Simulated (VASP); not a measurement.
## LiAl32 (a cell with a defect): single point with PBE+D3(BJ)

LiAl32 (a cell with a defect):

```xyz
33
Lattice="8.1000 0.0000 0.0000 0.0000 8.1000 0.0000 0.0000 0.0000 8.1000" Properties=species:S:1:pos:R:3 pbc="T T T"
Al    4.0566    0.4188   -0.0063
Al    6.1341    2.0742    0.0263
Al    6.0100    0.0048    2.0310
Al   -0.0516    0.1079    0.0247
Al    1.9199    2.0717    0.0248
Al    4.0473    3.8349    0.0028
Al    6.2741    6.0832    0.0053
Al    2.0661   -0.0426    1.9839
Al    4.0252    2.0718    2.1301
Al    6.0427    4.0806    2.0585
Al    4.0253    0.1078    4.1015
Al    6.0815    2.0383    4.0613
Al    6.0470    0.0365    6.1029
Al   -0.0546    3.9885    0.0263
Al    1.5843    6.0733   -0.0089
Al   -0.0086    2.0373    2.0722
Al    2.0277    4.1231    2.0223
Al    4.0590    6.0734    2.4649
Al   -0.0090    0.0487    4.0591
Al    1.9779    2.0373    4.0587
Al    4.0237    3.9886    4.1044
Al    6.1364    6.1013    4.1054
Al    2.0192    0.0045    6.1402
Al    4.0237    2.0742    6.0159
Al    6.0681    4.0554    6.0819
Al   -0.0510    6.0998    2.1316
Al   -0.0102    4.0441    4.0602
Al    1.9185    6.0999    4.1009
Al   -0.0112    2.0383    6.0685
Al    1.9916    4.0807    6.1074
Al    4.0448    6.0832    5.8754
Al   -0.0556    6.1013    6.0135
Li    3.8902    6.2083    0.1589
```

```
Program             : VASP 6.6.1
Task                : single point
Functional          : PBE
Dispersion          : D3(BJ)
Potentials or basis : VASP PAW PBE potentials, release 64 (Al, Li_sv)
Cutoff              : 520 eV
k mesh              : 3 × 3 × 3
Occupations         : gaussian, width 0.05 eV
Spin                : no spin polarisation
```

* Largest force: 0.013 eV/Å
* Band gap on the k mesh: zero (an odd number of electrons rules out a gap without spin polarisation)
* Dispersion energy per atom: -0.340 eV

Forces on the atoms (eV/Å):
```
Al   0.004  0.012 -0.004
Al  -0.002 -0.003 -0.004
Al  -0.002 -0.002 -0.001
Al   0.002  0.001 -0.001
Al  -0.001  0.000 -0.004
Al   0.000 -0.008  0.000
Al   0.010  0.000 -0.002
Al  -0.008  0.002  0.008
Al   0.004  0.000  0.001
Al  -0.003  0.002 -0.002
Al   0.001  0.001 -0.002
Al   0.001  0.004  0.003
Al   0.001 -0.001 -0.001
Al   0.000  0.003 -0.005
Al  -0.008  0.001  0.000
Al   0.001 -0.001  0.001
Al   0.000  0.001  0.000
Al   0.000  0.000  0.008
Al  -0.001  0.001  0.000
Al  -0.001  0.000 -0.001
Al   0.005  0.003  0.000
Al  -0.004 -0.005 -0.003
Al   0.001 -0.003  0.002
Al   0.004 -0.003  0.002
Al  -0.004  0.004  0.004
Al   0.001 -0.001  0.002
Al  -0.005 -0.002  0.006
Al  -0.002 -0.001 -0.001
Al  -0.004  0.004 -0.002
Al   0.002  0.003  0.003
Al   0.001  0.000 -0.009
Al   0.003 -0.005  0.004
Li   0.003 -0.006 -0.002
```

Levels at points of the mesh, in eV from the Fermi level:
| k point | band 46 | band 47 | band 48 | band 49 | band 50 | band 51 | band 52 | band 53 |
| --- | --- | --- | --- | --- | --- | --- | --- | --- |
| (0.00, 0.00, 0.00) | -0.60 | -0.13 | -0.13 | 0.31 | 0.31 | 0.31 | 0.72 | 0.93 |

Run time: 17 min on 1 thread of Intel Xeon 8481C, with other jobs on the host, peak memory 0.66 GiB.
